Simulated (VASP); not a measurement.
# CoH4Cl2F2 (C2/m) in VASP: single point with PBE+U

Aim: the single point of CoH4Cl2F2 with PBE+U.

Program: VASP 6.6.1. These are calculated values, not measurements. Logs are shortened: lines on timing, memory, paths and dates and some standing lists are left out, and cuts for length are marked.

## 1. The cell of the first run

The structure is monoclinic, space group C2/m (No. 12). The conventional cell has a = 7.343 Å, b = 8.658 Å, c = 3.631 Å, α = 90.00°, β = 97.60°, γ = 90.00°. Co (site symmetry 2/m) has 2 F at 2.07 Å and 4 Cl at 2.51 to 2.52 Å and 4 H at 2.79 Å within 2.8 Å. Within 3.0 Å of Cl (site symmetry m) lie 2 H at 2.27 Å and 2 Co at 2.51 to 2.52 Å. F (site symmetry 2) has 2 H at 0.98 Å within 1.3 Å. H (site symmetry 1) has 1 F at 0.98 Å within 1.3 Å.

## 2. Single point, PBE+U

INCAR reads:

```
  PREC = Accurate
  ENCUT = 520
  EDIFF = 1E-6
  ISMEAR = -1
  SIGMA = 0.1
  LREAL = False
  LASPH = True
  NELM = 150
  ALGO = Normal
  ISIF = 2
  LWAVE = False
  LCHARG = False
  LMAXMIX = 4
  LDAU = True
  LDAUTYPE = 2
  LDAUL = 2 -1 -1 -1
  LDAUU = 1.28 0 0 0
  LDAUJ = 0 0 0 0
  LDAUPRINT = 1
  GGA = PE
  NBANDS = 30
  NELECT = 40.0
```

KPOINTS reads:

```
regular mesh
0
Gamma
  3 3 5
```

POSCAR reads:

```
CoH4Cl2F2
1.0
    3.6713154300      4.3289218700      0.0000000000
    3.6713154300     -4.3289218700      0.0000000000
    0.4802275400      0.0000000000     -3.5991206400
Co Cl F H
1 2 2 4
Direct
    0.0000000000      0.0000000000      0.0000000000
    0.2385000000      0.2385000000      0.4384000000
    0.7615000000      0.7615000000      0.5616000000
    0.2396000000      0.7604000000      0.0000000000
    0.7604000000      0.2396000000      0.0000000000
    0.3990000000      0.7810000000      0.8610000000
    0.2190000000      0.6010000000      0.1390000000
    0.6010000000      0.2190000000      0.1390000000
    0.7810000000      0.3990000000      0.8610000000
```

Potentials or basis: VASP PAW PBE potentials, release 64 (Co, Cl, F, H).

Command:

```
$ cat potpaw_PBE.64/Co/POTCAR potpaw_PBE.64/Cl/POTCAR potpaw_PBE.64/F/POTCAR potpaw_PBE.64/H/POTCAR > POTCAR
$ mpirun -np 1 vasp_std > vasp.out
```

OUTCAR:

```text
PREC = Accurate
   ENCUT = 520
   EDIFF = 1E-6
   ISMEAR = -1
   LREAL = False
   LASPH = True
   NELM = 150
   ISIF = 2
   GGA = PE
   NELECT = 40.0

 ion  position               nearest neighbor table
   1  0.000  0.000  0.000-   4 2.07   5 2.07   3 2.51   2 2.51   3 2.52   2 2.52
   2  0.239  0.239  0.438-   1 2.51   1 2.52
   3  0.761  0.761  0.562-   1 2.51   1 2.52
   4  0.240  0.760  0.000-   6 0.98   7 0.98   1 2.07
   5  0.760  0.240  0.000-   8 0.98   9 0.98   1 2.07
   6  0.399  0.781  0.861-   4 0.98
   7  0.219  0.601  0.139-   4 0.98
   8  0.601  0.219  0.139-   5 0.98
   9  0.781  0.399  0.861-   5 0.98

  LATTYP: Found a base centered monoclinic cell.
 ALAT       =     7.3426308600
 B/A-ratio  =     1.1791201144
 C/A-ratio  =     0.4945117819
 COS(beta)  =    -0.1322570172

  Lattice vectors:

 A1 = (  -3.6713154300,  -4.3289218700,   0.0000000000)
 A2 = (  -3.6713154300,   4.3289218700,   0.0000000000)
 A3 = (   0.4802275400,   0.0000000000,  -3.5991206400)

Analysis of symmetry for initial positions (statically):
=====================================================================
 Subroutine PRICEL returns:
 Original cell was already a primitive cell.

 Routine SETGRP: Setting up the symmetry group for a
 base centered monoclinic supercell.

 Subroutine GETGRP returns: Found  4 space group operations
 (whereof  4 operations were pure point group operations)
 out of a pool of  4 trial point group operations.

The static configuration has the point symmetry C_2h.

Analysis of symmetry for dynamics (positions and initial velocities):
=====================================================================
 Subroutine PRICEL returns:
 Original cell was already a primitive cell.

 Routine SETGRP: Setting up the symmetry group for a
 base centered monoclinic supercell.

 Subroutine GETGRP returns: Found  4 space group operations
 (whereof  4 operations were pure point group operations)
 out of a pool of  4 trial point group operations.

The dynamic configuration has the point symmetry C_2h.

 Subroutine INISYM returns: Found  4 space group operations
 (whereof  4 operations are pure point group operations),
 and found     1 'primitive' translations

----------------------------------------------------------------------------------------

                                     Primitive cell

  volume of cell :     114.4005

  direct lattice vectors                    reciprocal lattice vectors
     3.671315430  4.328921870  0.000000000     0.136190967  0.115502200  0.018171842
     3.671315430 -4.328921870  0.000000000     0.136190967 -0.115502200  0.018171842
     0.480227540  0.000000000 -3.599120640     0.000000000  0.000000000 -0.277845646

  length of vectors
     5.676100910  5.676100910  3.631017471     0.179496389  0.179496389  0.277845646

  position of ions in fractional coordinates (direct lattice)
     0.000000000  0.000000000  0.000000000
     0.238500000  0.238500000  0.438400000
     0.761500000  0.761500000  0.561600000
     0.239600000  0.760400000  0.000000000
     0.760400000  0.239600000  0.000000000
     0.399000000  0.781000000  0.861000000
     0.219000000  0.601000000  0.139000000
     0.601000000  0.219000000  0.139000000
     0.781000000  0.399000000  0.861000000

  ion indices of the primitive-cell ions
   primitive index   ion index
                 1           1
                 2           2
[... 59 lines left out ...]
   NGXF,Y,Z  is equivalent  to a cutoff of  24.60, 24.60, 25.64 a.u.
 SYSTEM =  unknown system
   PREC   = accura    normal or accurate (medium, high low for compatibility)
   ISTART =      0    job   : 0-new  1-cont  2-samecut
   ICHARG =      2    charge: 1-file 2-atom 10-const
   ISPIN  =      1    spin polarized calculation?
   LNONCOLLINEAR =      F non collinear calculations
   LSORBIT =      F    spin-orbit coupling
   LASPH  =      T    aspherical Exc in radial PAW
   ENCUT  =  520.0 eV  38.22 Ry    6.18 a.u.  10.55 10.55  6.75*2*pi/ulx,y,z
   NELM   =    150;   NELMIN=  2; NELMDL= -5     # of ELM steps
   EDIFF  = 0.1E-05   stopping-criterion for ELM
   LREAL  =      F    real-space projection
   EDIFFG = 0.1E-04   stopping-criterion for IOM
   NSW    =      0    number of steps for IOM
   IBRION =     -1    ionic relax: 0-MD 1-quasi-New 2-CG
   NFREE  =      0    steps in history (QN), initial steepest desc. (CG)
   ISIF   =      2    stress and relaxation
   ISYM   =      2    0-nonsym 1-usesym 2-fastsym
   POTIM  = 0.5000    time-step for ionic-motion
   TEBEG  =    0.0;   TEEND  =   0.0 temperature during run
   PSTRESS=    0.0 pullay stress
   NELECT =      40.0000    total number of electrons
   NUPDOWN=      -1.0000    fix difference up-down
   EMIN   =  10.00;   EMAX   =-10.00  energy-range for DOS
   EFERMI =   0.00;   METHOD = LEGACY
   ISMEAR =    -1;   SIGMA  =   0.10  broadening in eV -4-tet -1-fermi 0-gaus
   EFERMI_NEDOS =   21; number of points for ismear=-14 and -15
   IALGO  =     38    algorithm
   IMIX   =      4    mixing-type and parameters
     AMIX     =   0.40;   BMIX     =  1.00
     AMIX_MAG =   1.60;   BMIX_MAG =  1.00
  volume/ion in A,a.u.               =      12.71        85.78
  Fermi-wavevector in a.u.,A,eV,Ry     =   1.153326  2.179471 18.097948  1.330162
  Thomas-Fermi vector in A             =   2.289971
   LORBIT       =      0    0 simple, 1 ext, 2 COOP (PROOUT), +10 PAW based schemes
 LDA+U is selected, type is set to LDAUTYPE =  2
   angular momentum for each species LDAUL =     2   -1   -1   -1
   U (eV)           for each species LDAUU =   1.3  0.0  0.0  0.0
   J (eV)           for each species LDAUJ =   0.0  0.0  0.0  0.0
   GGA     = PE    functional components
   LHFCALC =     F    Hartree Fock is set to
   AEXX    =    0.0000 exact exchange contribution
   IVDW    =     0    specifies the selected vdW correction
   LEPSILON=     F    determine dielectric tensor
   LRPA    =     F    only Hartree local field effects (RPA)
 non-spin polarized calculation
  energy-cutoff  :      520.00
  volume of cell :      114.40
 maximum number of plane-waves:      3099
 NGX is ok and might be reduce to    42
   NGX = 21   NGY = 21   NGZ = 13

atom =   1  type =  1  l = 2

 onsite density matrix

spin component  1

  0.9242 -0.0093  0.0000  0.0000  0.0000
 -0.0093  0.9210  0.0000  0.0000  0.0000
  0.0000  0.0000  0.8132 -0.0981 -0.1398
  0.0000  0.0000 -0.0981  0.4540  0.0868
  0.0000  0.0000 -0.1398  0.0868  0.6324

spin component  2

  0.9242 -0.0093  0.0000  0.0000  0.0000
 -0.0093  0.9210  0.0000  0.0000  0.0000
  0.0000  0.0000  0.8132 -0.0981 -0.1398
  0.0000  0.0000 -0.0981  0.4540  0.0868
  0.0000  0.0000 -0.1398  0.0868  0.6324

 occupancies and eigenvectors

  o =  0.4137  v =  0.0000  0.0000 -0.1300 -0.9472  0.2930  0.0000  0.0000  0.0000  0.0000  0.0000      0.0000  0.0000  0.0000  0.0000  0.0000  0.0000  0.0000  0.0000  0.0000  0.0000
  o =  0.4137  v =  0.0000  0.0000  0.0000  0.0000  0.0000  0.0000  0.0000 -0.1300 -0.9472  0.2930      0.0000  0.0000  0.0000  0.0000  0.0000  0.0000  0.0000  0.0000  0.0000  0.0000
  o =  0.5618  v =  0.0000  0.0000  0.5313  0.1830  0.8272  0.0000  0.0000  0.0000  0.0000  0.0000      0.0000  0.0000  0.0000  0.0000  0.0000  0.0000  0.0000  0.0000  0.0000  0.0000
  o =  0.5618  v =  0.0000  0.0000  0.0000  0.0000  0.0000  0.0000  0.0000  0.5313  0.1830  0.8272      0.0000  0.0000  0.0000  0.0000  0.0000  0.0000  0.0000  0.0000  0.0000  0.0000
  o =  0.9131  v =  0.0000  0.0000  0.0000  0.0000  0.0000 -0.6451 -0.7641  0.0000  0.0000  0.0000      0.0000  0.0000  0.0000  0.0000  0.0000  0.0000  0.0000  0.0000  0.0000  0.0000
  o =  0.9131  v = -0.6451 -0.7641  0.0000  0.0000  0.0000  0.0000  0.0000  0.0000  0.0000  0.0000      0.0000  0.0000  0.0000  0.0000  0.0000  0.0000  0.0000  0.0000  0.0000  0.0000
  o =  0.9241  v =  0.0000  0.0000  0.0000  0.0000  0.0000  0.0000  0.0000 -0.8372  0.2632  0.4795      0.0000  0.0000  0.0000  0.0000  0.0000  0.0000  0.0000  0.0000  0.0000  0.0000
  o =  0.9241  v =  0.0000  0.0000 -0.8372  0.2632  0.4795  0.0000  0.0000  0.0000  0.0000  0.0000      0.0000  0.0000  0.0000  0.0000  0.0000  0.0000  0.0000  0.0000  0.0000  0.0000
  o =  0.9320  v = -0.7641  0.6451  0.0000  0.0000  0.0000  0.0000  0.0000  0.0000  0.0000  0.0000      0.0000  0.0000  0.0000  0.0000  0.0000  0.0000  0.0000  0.0000  0.0000  0.0000
  o =  0.9320  v =  0.0000  0.0000  0.0000  0.0000  0.0000 -0.7641  0.6451  0.0000  0.0000  0.0000      0.0000  0.0000  0.0000  0.0000  0.0000  0.0000  0.0000  0.0000  0.0000  0.0000

 number of electron      39.9999978 magnetization

 Free energy of the ion-electron system (eV)
  ---------------------------------------------------
  ext. energy  EPLUGINS =         0.00000000
  ---------------------------------------------------
  free energy    TOTEN  =       -30.32462999 eV

  energy without entropy =      -30.12134919  energy(sigma->0) =      -30.22298959

 E-fermi :   3.5255     XC(G=0):  -8.4326

 val. band max:        3.5204168233   @ k =  -0.3333  -0.3333   0.4000
 cond. band min:       3.5346965372   @ k =  -0.3333   0.3333   0.4000
 fundamental gap:      0.0142797140
 Fermi energy:         3.5254865413

 k-point     1 :       0.0000    0.0000    0.0000
  band No.  band energies     occupation
      1     -28.4496      2.00000
      2     -28.4204      2.00000
      3     -13.1273      2.00000
      4     -12.8509      2.00000
      5     -11.9872      2.00000
      6     -11.8057      2.00000
[... 517 lines left out ...]
     29       9.9156      0.00000
     30      10.8063      0.00000

------------------------ aborting loop because EDIFF is reached ----------------------------------------

  FORCE on cell =-STRESS in cart. coord.  units (eV):
  Direction    XX          YY          ZZ          XY          YZ          ZX
  --------------------------------------------------------------------------------------
  -------------------------------------------------------------------------------------
  Total       -7.6015374     -1.8904500     -8.7296174      0.0000000      0.0000000      1.2152266
  in kB     -106.4594391    -26.4757295   -122.2581860      0.0000000      0.0000000     17.0192340
  external PRESSURE =     -85.0644515 kB  Pullay stress =       0.0000000 kB

 VOLUME and BASIS-vectors are now :
 -----------------------------------------------------------------------------
  energy-cutoff  :      520.00
  volume of cell :      114.40
      direct lattice vectors                 reciprocal lattice vectors
     3.671315430  4.328921870  0.000000000     0.136190967  0.115502200  0.018171842
     3.671315430 -4.328921870  0.000000000     0.136190967 -0.115502200  0.018171842
     0.480227540  0.000000000 -3.599120640     0.000000000  0.000000000 -0.277845646

 POSITION                                       TOTAL-FORCE (eV/Angst)
 -----------------------------------------------------------------------------------
      0.00000      0.00000      0.00000        -0.000000     -0.000000      0.000000
      1.96175      0.00000     -1.57785        -0.122557     -0.000000      0.613892
      5.86111      0.00000     -2.02127         0.122557     -0.000000     -0.613892
      3.67132     -2.25450      0.00000        -0.000000     -0.349176      0.000000
      3.67132      2.25450      0.00000        -0.000000      0.349176      0.000000
      4.74563     -1.65365     -3.09884         1.518651      1.494590      1.377850
      3.07723     -1.65365     -0.50028        -1.518651      1.494590     -1.377850
      3.07723      1.65365     -0.50028        -1.518651     -1.494590     -1.377850
      4.74563      1.65365     -3.09884         1.518651     -1.494590      1.377850
 -----------------------------------------------------------------------------------
    total drift:                                0.000000      0.000000     -0.000000

  FREE ENERGIE OF THE ION-ELECTRON SYSTEM (eV)
  ---------------------------------------------------
  free  energy   TOTEN  =       -30.3246299879 eV

  energy  without entropy=      -30.1213491939  energy(sigma->0) =      -30.22298959
```

Wall time 81 s (1 thread of Intel Xeon Platinum 8375C at 2.90GHz (Ice Lake), shared host); peak memory 0.23 GiB.

Results:

| Item | Value |
| --- | --- |
| Free energy | -30.3246 eV |
| Largest force | 2.537 eV/Å |

Forces on the atoms (eV/Å):
```
Co   0.000  0.000  0.000
Cl  -0.123  0.000  0.614
Cl   0.123  0.000 -0.614
F    0.000 -0.349  0.000
F    0.000  0.349  0.000
H    1.519  1.495  1.378
H   -1.519  1.495 -1.378
H   -1.519 -1.495 -1.378
H    1.519 -1.495  1.378
```

Levels at points of the mesh, in eV from the Fermi level:
| k point | band 16 | band 17 | band 18 | band 19 | band 20 | band 21 | band 22 | band 23 | band 24 | band 25 |
| --- | --- | --- | --- | --- | --- | --- | --- | --- | --- | --- |
| (0.00, 0.00, 0.00) | -3.87 | -1.38 | -1.04 | -0.98 | -0.62 | 0.19 | 0.26 | 1.39 | 4.01 | 4.15 |

Eigenvalues of the final occupation matrices:
```tsv
site	spin	trace	eigenvalues
site 1 d	1	3.74	0.41 0.56 0.91 0.92 0.93
site 1 d	2	3.74	0.41 0.56 0.91 0.92 0.93
```

Caveat: the k points lie up to 0.38 Å⁻¹ apart; the cell carries a net charge on a neutralising background, which shifts energy and pressure; the cell is charged against a uniform background, so pressure and absolute levels hang on convention; the run has no spin polarisation; U without spin polarisation on a metal has little footing; forces of over 1 eV/Å act on the atoms, so gaps and moduli don't describe the material at rest.
